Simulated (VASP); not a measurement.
# C (P6_3/mmc) in VASP: single point with PBEsol

Aim: the single point of C with PBEsol.

All numbers are computed with VASP 6.6.1; they aren't measurements. Logs are shortened: lines on timing, memory, paths and dates and some standing lists are left out, and cuts for length are marked.

## (1) The cell of the first run

Symmetry: P6_3/mmc, No. 194, hexagonal system. Conventional cell: a = 2.524 Å, b = 2.524 Å, c = 4.160 Å, α = 90.00°, β = 90.00°, γ = 120.00°. Within 2.1 Å of C (site symmetry 3m) lie 4 C at 1.55 to 1.56 Å.

## (2) Single point, PBEsol, non-collinear spin, zero start, spin-orbit coupling

File INCAR:

```
SYSTEM = C
ALGO = Normal
EDIFF = 1E-6
ENCUT = 600
GGA = PS
GGA_COMPAT = .FALSE.
ISIF = 2
ISMEAR = 0
LASPH = .TRUE.
LCHARG = .TRUE.
LORBIT = 11
LORBMOM = .TRUE.
LREAL = .FALSE.
LSORBIT = .TRUE.
LVHAR = .TRUE.
LWAVE = .FALSE.
MAGMOM = 0 0 0 0 0 0 0 0 0 0 0 0
NBANDS = 30
NELM = 200
PREC = Accurate
SIGMA = 0.01
```

File KPOINTS:

```
k-points
0
G
  9 9 6
  0 0 0
```

File POSCAR:

```
C
1.0
    2.5237147989      0.0000000000      0.0000000000
   -1.2618573995      2.1856011278      0.0000000000
    0.0000000000      0.0000000000      4.1595812042
C
4
Direct
    0.3333333333      0.6666666667     -0.0003155635
    0.6666666667      0.3333333333      0.4996844365
    0.3333333333      0.6666666667      0.3743155635
    0.6666666667      0.3333333333      0.8743155635
```

Potentials or basis: VASP PAW PBE potentials, release 64 (C).

Launch:

```
> cat potpaw_PBE.64/C/POTCAR > POTCAR
> mpirun -np 1 vasp_ncl > vasp.out
```

OUTCAR:

```text
SYSTEM = C
   EDIFF = 1E-6
   ENCUT = 600
   GGA = PS
   ISIF = 2
   ISMEAR = 0
   LASPH = .TRUE.
   LORBIT = 11
   LREAL = .FALSE.
   LSORBIT = .TRUE.
   NELM = 200
   PREC = Accurate

 ion  position               nearest neighbor table
   1  0.333  0.667  1.000-   4 1.55   4 1.55   4 1.55   3 1.56
   2  0.667  0.333  0.500-   3 1.55   3 1.55   3 1.55   4 1.56
   3  0.333  0.667  0.374-   2 1.55   2 1.55   2 1.55   1 1.56
   4  0.667  0.333  0.874-   1 1.55   1 1.55   1 1.55   2 1.56

  LATTYP: Found a hexagonal cell.
 ALAT       =     2.5237147989
 C/A-ratio  =     1.6481978098

  Lattice vectors:

 A1 = (   2.5237147989,   0.0000000000,   0.0000000000)
 A2 = (  -1.2618573995,   2.1856011278,   0.0000000000)
 A3 = (   0.0000000000,   0.0000000000,   4.1595812042)

Analysis of symmetry for initial positions (statically):
=====================================================================
 Subroutine PRICEL returns:
 Original cell was already a primitive cell.

 Routine SETGRP: Setting up the symmetry group for a
 hexagonal supercell.

 Subroutine GETGRP returns: Found 24 space group operations
 (whereof  6 operations were pure point group operations)
 out of a pool of 24 trial point group operations.

The static configuration has the point symmetry C_3v.
 The point group associated with its full space group is D_6h.

Analysis of symmetry for dynamics (positions and initial velocities):
=====================================================================
 Subroutine PRICEL returns:
 Original cell was already a primitive cell.

 Routine SETGRP: Setting up the symmetry group for a
 hexagonal supercell.

 Subroutine GETGRP returns: Found 24 space group operations
 (whereof  6 operations were pure point group operations)
 out of a pool of 24 trial point group operations.

The dynamic configuration has the point symmetry C_3v.
 The point group associated with its full space group is D_6h.

Analysis of structural, dynamic, and magnetic symmetry:
=====================================================================
 Subroutine PRICEL returns:
 Original cell was already a primitive cell.

 Routine SETGRP: Setting up the symmetry group for a
 hexagonal supercell.

 Subroutine GETGRP returns: Found 24 space group operations
 (whereof  6 operations were pure point group operations)
 out of a pool of 24 trial point group operations.

The overall configuration has the point symmetry C_3v.
 The point group associated with its full space group is D_6h.

 Subroutine INISYM returns: Found 24 space group operations
 (whereof  6 operations are pure point group operations),
 and found     1 'primitive' translations

----------------------------------------------------------------------------------------

                                     Primitive cell

  volume of cell :      22.9436

  direct lattice vectors                    reciprocal lattice vectors
     2.523714799  0.000000000  0.000000000     0.396241287  0.228770014  0.000000000
    -1.261857399  2.185601128  0.000000000     0.000000000  0.457540027  0.000000000
     0.000000000  0.000000000  4.159581204     0.000000000  0.000000000  0.240408818

  length of vectors
     2.523714799  2.523714799  4.159581204     0.457540027  0.457540027  0.240408818

  position of ions in fractional coordinates (direct lattice)
     0.333333333  0.666666667  0.999684436
     0.666666667  0.333333333  0.499684436
     0.333333333  0.666666667  0.374315563
     0.666666667  0.333333333  0.874315563

  ion indices of the primitive-cell ions
   primitive index   ion index
                 1           1
                 2           2
                 3           3
                 4           4

----------------------------------------------------------------------------------------

 KPOINTS: k-points

Automatic generation of k-mesh.
 Grid dimensions read from file:
 generate k-points for:    9    9    6
[... 104 lines left out ...]

 number of electron      16.0000003 magnetization      -0.0000000      0.0000000      0.0000000

 Free energy of the ion-electron system (eV)
  ---------------------------------------------------
  ext. energy  EPLUGINS =         0.00000000
  ---------------------------------------------------
  free energy    TOTEN  =       -38.39782668 eV

  energy without entropy =      -38.39782668  energy(sigma->0) =      -38.39782668

 E-fermi :   9.9400     XC(G=0): -13.3701

 val. band max:        9.8456237752   @ k =   0.0000   0.0000   0.0000
 cond. band min:      12.9775082522   @ k =   0.3333   0.3333   0.0000
 fundamental gap:      3.1318844770
 Fermi energy:         9.9399500135

 k-point     1 :       0.0000    0.0000    0.0000
  band No.  band energies     occupation
      1     -11.8463      1.00000
      2     -11.8463      1.00000
      3      -6.1421      1.00000
      4      -6.1421      1.00000
      5      -3.8299      1.00000
      6      -3.8299      1.00000
[... 733 lines left out ...]
     27      23.8124      0.00000
     28      23.8124      0.00000

 [... further k-points ...]

 [bands above 28 left out]

------------------------ aborting loop because EDIFF is reached ----------------------------------------

  FORCE on cell =-STRESS in cart. coord.  units (eV):
  Direction    XX          YY          ZZ          XY          YZ          ZX
  --------------------------------------------------------------------------------------
  -------------------------------------------------------------------------------------
  Total       -1.7504330     -1.7504330      0.0581732      0.0000000      0.0000000     -0.0000000
  in kB     -122.2349165   -122.2349165      4.0623098      0.0000000      0.0000000     -0.0000000
  external PRESSURE =     -80.1358411 kB  Pullay stress =       0.0000000 kB

 VOLUME and BASIS-vectors are now :
 -----------------------------------------------------------------------------
  energy-cutoff  :      600.00
  volume of cell :       22.94
      direct lattice vectors                 reciprocal lattice vectors
     2.523714799  0.000000000  0.000000000     0.396241287  0.228770014  0.000000000
    -1.261857399  2.185601128  0.000000000     0.000000000  0.457540027  0.000000000
     0.000000000  0.000000000  4.159581204     0.000000000  0.000000000  0.240408818

 POSITION                                       TOTAL-FORCE (eV/Angst)
 -----------------------------------------------------------------------------------
     -0.00000      1.45707      4.15827        -0.000000     -0.000000      0.001012
      1.26186      0.72853      2.07848         0.000000     -0.000000      0.001012
     -0.00000      1.45707      1.55700        -0.000000      0.000000     -0.001012
      1.26186      0.72853      3.63679         0.000000     -0.000000     -0.001012
 -----------------------------------------------------------------------------------
    total drift:                               -0.000000      0.000000     -0.000007

  FREE ENERGIE OF THE ION-ELECTRON SYSTEM (eV)
  ---------------------------------------------------
  free  energy   TOTEN  =       -38.3978266786 eV

  energy  without entropy=      -38.3978266786  energy(sigma->0) =      -38.39782668

 orbital moment (x)

 # of ion     p       tot
 --------------------------------
  1         0.000   0.000
  2        -0.000  -0.000
  3        -0.000  -0.000
  4         0.000   0.000
 --------------------------------
            0.000   0.000

 orbital moment (y)

 # of ion     p       tot
 --------------------------------
  1        -0.000  -0.000
  2        -0.000  -0.000
  3         0.000   0.000
  4        -0.000  -0.000
 --------------------------------
           -0.000  -0.000

 orbital moment (z)

 # of ion     p       tot
 --------------------------------
  1         0.000   0.000
  2        -0.000  -0.000
  3         0.000   0.000
  4         0.000   0.000
 --------------------------------
            0.000   0.000

 Spin-Orbit-Coupling matrix elements

 Ion:    1  E_soc:     -0.0000135
 l=   1
     0.0000000    -0.0000023    -0.0000022
    -0.0000023     0.0000000    -0.0000023
    -0.0000022    -0.0000023     0.0000000
 l=   2
     0.0000000     0.0000000     0.0000000     0.0000000     0.0000000
     0.0000000     0.0000000     0.0000000     0.0000000     0.0000000
     0.0000000     0.0000000     0.0000000     0.0000000     0.0000000
     0.0000000     0.0000000     0.0000000     0.0000000     0.0000000
     0.0000000     0.0000000     0.0000000     0.0000000     0.0000000
 l=   3
     0.0000000     0.0000000     0.0000000     0.0000000     0.0000000     0.0000000     0.0000000
     0.0000000     0.0000000     0.0000000     0.0000000     0.0000000     0.0000000     0.0000000
     0.0000000     0.0000000     0.0000000     0.0000000     0.0000000     0.0000000     0.0000000
     0.0000000     0.0000000     0.0000000     0.0000000     0.0000000     0.0000000     0.0000000
[... 49 lines left out ...]
 l=   2
     0.0000000     0.0000000     0.0000000     0.0000000     0.0000000
     0.0000000     0.0000000     0.0000000     0.0000000     0.0000000
     0.0000000     0.0000000     0.0000000     0.0000000     0.0000000
     0.0000000     0.0000000     0.0000000     0.0000000     0.0000000
     0.0000000     0.0000000     0.0000000     0.0000000     0.0000000
 l=   3
     0.0000000     0.0000000     0.0000000     0.0000000     0.0000000     0.0000000     0.0000000
     0.0000000     0.0000000     0.0000000     0.0000000     0.0000000     0.0000000     0.0000000
     0.0000000     0.0000000     0.0000000     0.0000000     0.0000000     0.0000000     0.0000000
     0.0000000     0.0000000     0.0000000     0.0000000     0.0000000     0.0000000     0.0000000
     0.0000000     0.0000000     0.0000000     0.0000000     0.0000000     0.0000000     0.0000000
     0.0000000     0.0000000     0.0000000     0.0000000     0.0000000     0.0000000     0.0000000
     0.0000000     0.0000000     0.0000000     0.0000000     0.0000000     0.0000000     0.0000000

 total charge

# of ion       s       p       d       tot
------------------------------------------
    1        0.822   1.730   0.000   2.552
    2        0.822   1.730   0.000   2.552
    3        0.822   1.730   0.000   2.552
    4        0.822   1.730   0.000   2.552
--------------------------------------------------
tot          3.287   6.921   0.000  10.208

 magnetization (x)

# of ion       s       p       d       tot
------------------------------------------
    1        0.000  -0.000   0.000  -0.000
    2        0.000   0.000   0.000   0.000
    3        0.000   0.000   0.000   0.000
    4       -0.000  -0.000   0.000  -0.000
--------------------------------------------------
tot          0.000  -0.000   0.000  -0.000

 magnetization (y)

# of ion       s       p       d       tot
------------------------------------------
    1        0.000   0.000   0.000   0.000
    2        0.000  -0.000   0.000  -0.000
    3        0.000  -0.000   0.000  -0.000
    4       -0.000   0.000   0.000   0.000
--------------------------------------------------
tot         -0.000  -0.000   0.000  -0.000

 magnetization (z)

# of ion       s       p       d       tot
------------------------------------------
    1        0.000  -0.000   0.000   0.000
    2        0.000  -0.000   0.000   0.000
    3       -0.000   0.000   0.000  -0.000
    4       -0.000  -0.000   0.000  -0.000
--------------------------------------------------
tot          0.000  -0.000   0.000  -0.000
```

Wall time 85 s (1 thread of Intel Xeon (Emerald Rapids), shared host); peak memory 0.22 GiB.

What came out:

```
Free energy                                           : -38.3978 eV
Pressure                                              : -8.0 GPa
Net moment                                            : 0.00 μB per cell
Valence electrons inside the program's atomic spheres : C 2.55
```

Moments on the atoms (μB; x, y, z):
```
C   0.00 0.00 0.00
C   0.00 0.00 0.00
C   0.00 0.00 0.00
C   0.00 0.00 0.00
```

Caveat: the stress differs along the axes, from -12 to 0 GPa; the PAW data sets were made with another functional, which shifts forces and pressure a little.
